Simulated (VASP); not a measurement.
A run of VASP 6.6.1 is set up as follows.

Contents of INCAR:

```
PREC = Accurate
ENCUT = 520
EDIFF = 1E-6
ISMEAR = 0
SIGMA = 0.01
LREAL = False
LASPH = True
NELM = 120
ALGO = Normal
ISIF = 2
LWAVE = False
LCHARG = True
LDIPOL = True
IDIPOL = 3
DIPOL = 0.5 0.5 0.312
GGA = CA
LELF = True
LVHAR = True
LVACPOTAV = True
NBANDS = 20
GGA_COMPAT = False
NELMDL = -8
```

The input KPOINTS:

```
regular mesh
0
Gamma
  12 12 1
```

File POSCAR:

```
CrO2
1.0
    2.5992331896      0.0000000000      0.0000000000
   -1.2996165948      2.2510019725      0.0000000000
    0.0000000000      0.0000000000     28.8147732808
Cr O
1 2
Direct
    0.3333333333      0.6666666667      0.3123397818
    0.6666666667      0.3333333333      0.3520772018
    0.6666666667      0.3333333333      0.2726023618
```

Potentials or basis: VASP PAW LDA potentials, release 64 (Cr_sv, O).

Run with:

```console
$ cat potpaw_LDA.64/Cr_sv/POTCAR potpaw_LDA.64/O/POTCAR > POTCAR
$ mpirun -np 1 vasp_std > vasp.out
```

Task: Estimate the largest force.

Result: 0.365 eV/Å.

Task: Estimate the band gap on the k mesh.

Result: 0.39 eV (least direct gap 1.68 eV).

Forces in eV/Å, atoms in the order of the input:
```
Cr   0.000  0.000  0.000
O    0.000  0.000 -0.365
O    0.000  0.000  0.365
```

Caveat: the run has no spin polarisation. Spin polarisation is off, so any magnetic state and its effect on volume and gap are missing.

Time and hardware: the LDA single point behind this (3 atoms in its input) took 62 s of wall time on one MPI rank of Intel Xeon 6975P-C (Granite Rapids). The host was shared with other jobs.
